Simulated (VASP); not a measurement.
# Ag (Pm-3m) in VASP: further runs, part 2 of 2

VASP 6.6.1. The steps go on from the part before.

## Step 4: Single point, PBE+D3(BJ)

Input file INCAR:

```
SYSTEM = Ag
PREC = Accurate ; ENCUT = 520
EDIFF = 1E-7 ; ISMEAR = -1
SIGMA = 0.05 ; LREAL = .False.
LASPH = .True. ; NELM = 100
ALGO = Normal ; ISIF = 2
LWAVE = .False. ; LCHARG = .False.
GGA = PE ; IVDW = 12
NBANDS = 12
```

Input file KPOINTS:

```
Automatic mesh
0
Gamma
  12 12 12
  0.5 0.5 0.5
```

Input file POSCAR:

```
Ag
1.0
    2.7514544691      0.0000000000      0.0000000000
    0.0000000000      2.7514544691      0.0000000000
    0.0000000000      0.0000000000      2.7514544691
Ag
1
Direct
    0.0000000000      0.0000000000      0.0000000000
```

Potentials or basis: VASP PAW PBE potentials, release 64 (Ag).

Command:

```console
$ cat potpaw_PBE.64/Ag/POTCAR > POTCAR
$ mpirun -np 1 vasp_std > vasp.out
```

OUTCAR:

```text
SYSTEM = Ag
   PREC = Accurate
   ENCUT = 520
   EDIFF = 1E-7
   ISMEAR = -1
   LREAL = .False.
   LASPH = .True.
   NELM = 100
   ISIF = 2
   GGA = PE
   IVDW = 12
 IVDW          = 12

 ion  position               nearest neighbor table
   1  0.000  0.000  0.000-

  LATTYP: Found a simple cubic cell.
 ALAT       =     2.7514544691

  Lattice vectors:

 A1 = (   2.7514544691,   0.0000000000,   0.0000000000)
 A2 = (   0.0000000000,   2.7514544691,   0.0000000000)
 A3 = (   0.0000000000,   0.0000000000,   2.7514544691)

Analysis of symmetry for initial positions (statically):
=====================================================================
 Subroutine PRICEL returns:
 Original cell was already a primitive cell.

 Routine SETGRP: Setting up the symmetry group for a
 simple cubic supercell.

 Subroutine GETGRP returns: Found 48 space group operations
 (whereof 48 operations were pure point group operations)
 out of a pool of 48 trial point group operations.

The static configuration has the point symmetry O_h .

Analysis of symmetry for dynamics (positions and initial velocities):
=====================================================================
 Subroutine PRICEL returns:
 Original cell was already a primitive cell.

 Routine SETGRP: Setting up the symmetry group for a
 simple cubic supercell.

 Subroutine GETGRP returns: Found 48 space group operations
 (whereof 48 operations were pure point group operations)
 out of a pool of 48 trial point group operations.

The dynamic configuration has the point symmetry O_h .

 Subroutine INISYM returns: Found 48 space group operations
 (whereof 48 operations are pure point group operations),
 and found     1 'primitive' translations

----------------------------------------------------------------------------------------

                                     Primitive cell

  volume of cell :      20.8299

  direct lattice vectors                    reciprocal lattice vectors
     2.751454469  0.000000000  0.000000000     0.363444139  0.000000000  0.000000000
     0.000000000  2.751454469  0.000000000     0.000000000  0.363444139  0.000000000
     0.000000000  0.000000000  2.751454469     0.000000000  0.000000000  0.363444139

  length of vectors
     2.751454469  2.751454469  2.751454469     0.363444139  0.363444139  0.363444139

  position of ions in fractional coordinates (direct lattice)
     0.000000000  0.000000000  0.000000000

  ion indices of the primitive-cell ions
   primitive index   ion index
                 1           1

----------------------------------------------------------------------------------------

 KPOINTS: Automatic mesh

Automatic generation of k-mesh.
 Grid dimensions read from file:
 generate k-points for:   12   12   12

 Generating k-lattice:

  Cartesian coordinates                     Fractional coordinates (reciprocal lattice)
     0.030287012  0.000000000  0.000000000     0.083333333  0.000000000  0.000000000
     0.000000000  0.030287012  0.000000000     0.000000000  0.083333333  0.000000000
     0.000000000  0.000000000  0.030287012     0.000000000  0.000000000  0.083333333

  Length of vectors
     0.030287012  0.030287012  0.030287012

  Shift w.r.t. Gamma in fractional coordinates (k-lattice)
     0.500000000  0.500000000  0.500000000

 Subroutine IBZKPT returns following result:
 ===========================================

 Found     56 irreducible k-points:

 Following reciprocal coordinates:
            Coordinates               Weight
  0.041667  0.041667  0.041667      8.000000
  0.125000  0.041667  0.041667     24.000000
  0.208333  0.041667  0.041667     24.000000
  0.291667  0.041667  0.041667     24.000000
  0.375000  0.041667  0.041667     24.000000
  0.458333  0.041667  0.041667     24.000000
[... 16 lines left out ...]
  0.208333  0.125000  0.125000     24.000000
  0.291667  0.125000  0.125000     24.000000
 [... further k-points ...]
   k-points           NKPTS =     56   k-points in BZ     NKDIM =     56   number of bands    NBANDS=     12
   number of dos      NEDOS =    301   number of ions     NIONS =      1
   total plane-waves  NPLWV =   8000
   dimension x,y,z NGX =    20 NGY =   20 NGZ =   20
   dimension x,y,z NGXF=    40 NGYF=   40 NGZF=   40
   ions per type =               1
   NGX,Y,Z   is equivalent  to a cutoff of  12.08, 12.08, 12.08 a.u.
   NGXF,Y,Z  is equivalent  to a cutoff of  24.17, 24.17, 24.17 a.u.
 SYSTEM =  Ag
   PREC   = accura    normal or accurate (medium, high low for compatibility)
   ISTART =      0    job   : 0-new  1-cont  2-samecut
   ICHARG =      2    charge: 1-file 2-atom 10-const
   ISPIN  =      1    spin polarized calculation?
   LNONCOLLINEAR =      F non collinear calculations
   LSORBIT =      F    spin-orbit coupling
   LASPH  =      T    aspherical Exc in radial PAW
   ENCUT  =  520.0 eV  38.22 Ry    6.18 a.u.   5.12  5.12  5.12*2*pi/ulx,y,z
   NELM   =    100;   NELMIN=  2; NELMDL= -5     # of ELM steps
   EDIFF  = 0.1E-06   stopping-criterion for ELM
   LREAL  =      F    real-space projection
   EDIFFG = 0.1E-05   stopping-criterion for IOM
   NSW    =      0    number of steps for IOM
   IBRION =     -1    ionic relax: 0-MD 1-quasi-New 2-CG
   NFREE  =      0    steps in history (QN), initial steepest desc. (CG)
   ISIF   =      2    stress and relaxation
   ISYM   =      2    0-nonsym 1-usesym 2-fastsym
   POTIM  = 0.5000    time-step for ionic-motion
   TEBEG  =    0.0;   TEEND  =   0.0 temperature during run
   PSTRESS=    0.0 pullay stress
   NELECT =      11.0000    total number of electrons
   NUPDOWN=      -1.0000    fix difference up-down
   EMIN   =  10.00;   EMAX   =-10.00  energy-range for DOS
   EFERMI =   0.00;   METHOD = LEGACY
   ISMEAR =    -1;   SIGMA  =   0.05  broadening in eV -4-tet -1-fermi 0-gaus
   EFERMI_NEDOS =   21; number of points for ismear=-14 and -15
   IALGO  =     38    algorithm
   IMIX   =      4    mixing-type and parameters
     AMIX     =   0.40;   BMIX     =  1.00
     AMIX_MAG =   1.60;   BMIX_MAG =  1.00
  volume/ion in A,a.u.               =      20.83       140.57
  Fermi-wavevector in a.u.,A,eV,Ry     =   1.323255  2.500589 23.823837  1.751003
  Thomas-Fermi vector in A             =   2.452876
   LORBIT       =      0    0 simple, 1 ext, 2 COOP (PROOUT), +10 PAW based schemes
   GGA     = PE    functional components
   LHFCALC =     F    Hartree Fock is set to
   AEXX    =    0.0000 exact exchange contribution
   IVDW    =    12    specifies the selected vdW correction
   LEPSILON=     F    determine dielectric tensor
   LRPA    =     F    only Hartree local field effects (RPA)
 non-spin polarized calculation
  energy-cutoff  :      520.00
  volume of cell :       20.83
 maximum number of plane-waves:       573
   NGX = 11   NGY = 11   NGZ = 11

 number of electron      11.0000012 magnetization

 Free energy of the ion-electron system (eV)
  ---------------------------------------------------
  ext. energy  EPLUGINS =         0.00000000
  ---------------------------------------------------
  free energy    TOTEN  =        -2.38887132 eV

  energy without entropy =       -2.38628679  energy(sigma->0) =       -2.38757906

 E-fermi :   5.8224     XC(G=0): -10.9649

 val. band max:        5.8134355623   @ k =   0.3750   0.2917   0.1250
 cond. band min:       6.0437366876   @ k =   0.2917   0.2917   0.2917
 fundamental gap:      0.2303011253
 Fermi energy:         5.8224137519

 k-point     1 :       0.0417    0.0417    0.0417
  band No.  band energies     occupation
      1      -0.3340      2.00000
      2       0.2485      2.00000
      3       0.2485      2.00000
      4       3.0533      2.00000
      5       3.0598      2.00000
      6       3.0598      2.00000
      7      19.4500      0.00000
      8      19.4758      0.00000
      9      19.4758      0.00000
     10      25.2150      0.00000
     11      25.2150      0.00000
     12      25.8624      0.00000
[... 331 lines left out ...]
 k-point    24 :       0.2917    0.1250    0.1250
  band No.  band energies     occupation
      1       0.7323      2.00000
      2       0.9386      2.00000
      3       1.7354      2.00000
      4       2.3031      2.00000
      5       2.8272      2.00000
      6       3.2252      2.00000
      7      12.8364      0.00000
      8      19.4975      0.00000
      9      19.5498      0.00000
     10      25.5387      0.00000
     11      27.2400      0.00000
     12      29.8334      0.00000

 [... further k-points ...]

------------------------ aborting loop because EDIFF is reached ----------------------------------------

 Edisp (eV)   -0.48665

 E8    (eV) :    -0.2149

  FORCE on cell =-STRESS in cart. coord.  units (eV):
  Direction    XX          YY          ZZ          XY          YZ          ZX
  --------------------------------------------------------------------------------------
  -------------------------------------------------------------------------------------
  Total      -0.52122    -0.52122    -0.52122     0.00000     0.00000    -0.00000
  in kB     -40.09103   -40.09103   -40.09103     0.00000     0.00000    -0.00000
  external pressure =      -40.09 kB  Pullay stress =        0.00 kB

 VOLUME and BASIS-vectors are now :
 -----------------------------------------------------------------------------
  energy-cutoff  :      520.00
  volume of cell :       20.83
      direct lattice vectors                 reciprocal lattice vectors
     2.751454469  0.000000000  0.000000000     0.363444139  0.000000000  0.000000000
     0.000000000  2.751454469  0.000000000     0.000000000  0.363444139  0.000000000
     0.000000000  0.000000000  2.751454469     0.000000000  0.000000000  0.363444139

 POSITION                                       TOTAL-FORCE (eV/Angst)
 -----------------------------------------------------------------------------------
      0.00000      0.00000      0.00000         0.000000      0.000000      0.000000
 -----------------------------------------------------------------------------------
    total drift:                                0.000000      0.000000      0.000000

  FREE ENERGIE OF THE ION-ELECTRON SYSTEM (eV)
  ---------------------------------------------------
  free  energy   TOTEN  =        -2.8755240362 eV

  energy  without entropy=       -2.8729395075  energy(sigma->0) =       -2.87423177
```

OSZICAR:

```text
N       E                     dE             d eps       ncg     rms          rms(c)
DAV:   1     0.538071964955E+02    0.53807E+02   -0.53957E+03  1360   0.806E+02
DAV:   2    -0.172511571652E+01   -0.55532E+02   -0.52275E+02  1564   0.189E+02
DAV:   3    -0.258127023519E+01   -0.85615E+00   -0.85580E+00  1608   0.254E+01
DAV:   4    -0.258434177028E+01   -0.30715E-02   -0.30714E-02  1460   0.156E+00
DAV:   5    -0.258437331230E+01   -0.31542E-04   -0.31543E-04  1576   0.146E-01    0.378E+00
DAV:   6    -0.239650629120E+01    0.18787E+00   -0.77987E-01  1488   0.769E+00    0.258E+00
DAV:   7    -0.239110664628E+01    0.53996E-02   -0.56066E-03  1556   0.711E-01    0.149E+00
DAV:   8    -0.238885352905E+01    0.22531E-02   -0.87799E-04  1548   0.225E-01    0.553E-02
DAV:   9    -0.238886517263E+01   -0.11644E-04   -0.11459E-05  1492   0.247E-02    0.141E-02
DAV:  10    -0.238887166577E+01   -0.64931E-05   -0.55494E-06  1572   0.206E-02    0.290E-03
DAV:  11    -0.238887136054E+01    0.30523E-06   -0.12887E-07  1184   0.298E-03    0.652E-04
DAV:  12    -0.238887132249E+01    0.38051E-07   -0.13369E-08   792   0.865E-04
   1 F= -.28755240E+01 E0= -.28742318E+01  d E =-.258453E-02
```

stdout:

```text
POSCAR found type information on POSCAR Ag
 POSCAR found :  1 types and       1 ions
 scaLAPACK will be used
 LDA part: xc-table for (Slater+PW92), standard interpolation
 POSCAR, INCAR and KPOINTS ok, starting setup
 FFT: planning ... GRIDC
 FFT: planning ... GRID_SOFT
 FFT: planning ... GRID
 WAVECAR not read
 entering main loop
```

Wall time 7.6 s (1 thread of Intel Xeon Platinum 8375C at 2.90GHz (Ice Lake), shared host); peak memory 0.14 GiB.

What came out:

```
Free energy                : -2.8755 eV
Pressure                   : -4.0 GPa
Band gap on the k mesh     : zero (an odd number of electrons rules out a gap without spin polarisation)
Dispersion energy per atom : -0.487 eV
```

Caveat: three body term missing; the cell stands under tension.

## Step 5: Single point, PBE, non-collinear spin, zero start, spin-orbit coupling

Input file INCAR:

```
SYSTEM = Ag
  ALGO = Normal
  EDIFF = 1E-6
  ENCUT = 520
  GGA = PE
  GGA_COMPAT = .False.
  ISIF = 2
  ISMEAR = -1
  LASPH = .True.
  LCHARG = .True.
  LMAXMIX = 4
  LNONCOLLINEAR = .True.
  LORBIT = 11
  LORBMOM = .True.
  LREAL = .False.
  LSORBIT = .True.
  LVHAR = .True.
  LWAVE = .False.
  MAGMOM = 0 0 0
  NBANDS = 22
  NELM = 150
  PREC = Accurate
  SIGMA = 0.05
```

Input file KPOINTS:

```
k-points
0
Gamma
  12 12 12
  0 0 0
```

POSCAR is that of step 4.

Command:

```console
$ cat potpaw_PBE.64/Ag/POTCAR > POTCAR
$ mpirun -np 1 vasp_ncl > vasp.out
```

Run time: 59 s. Hardware: 1 thread of Intel Xeon Platinum 8375C at 2.90GHz (Ice Lake), shared host; peak memory 0.19 GiB.

It converged, with:

- Free energy: -2.4115 eV
- Pressure: -0.2 GPa
- Net moment: 0.00 μB per cell
- Valence electrons inside the program's atomic spheres: Ag 9.83

Moments on the atoms (μB; x, y, z):
```
Ag  0.00 0.00 0.00
```

## Step 6: Overview

| level | spin | k mesh | gap on the mesh (eV) | pressure (GPa) |
| --- | --- | --- | --- | --- |
| PBE | off | 12 × 12 × 12 | none | -0.1 |
| PBEsol | off | 12 × 12 × 12 | none | -5.3 |
| PBE+D3(BJ) | off | 12 × 12 × 12, shifted | none | -4.0 |
| PBE | non-collinear, zero start, SOC | 12 × 12 × 12 | - | -0.2 |

Alike in all rows: task single point; potentials or basis VASP PAW PBE potentials, release 64 (Ag); cell a = 2.751 Å, 1 atom; cutoff (eV) 520; smearing fermi-dirac 0.05 eV.

The pressure there spans -5.3 GPa (PBEsol) to -0.1 GPa (PBE); a positive pressure means that this level wants a larger cell, a negative one a smaller.

Caveats: the cell stands under tension (at least some runs); the PAW data sets were made with another functional, which shifts forces and pressure a little (at least some runs); three body term missing (at least some runs).

Total energies depend on the potentials used, so only differences within one code and one set of settings carry meaning.
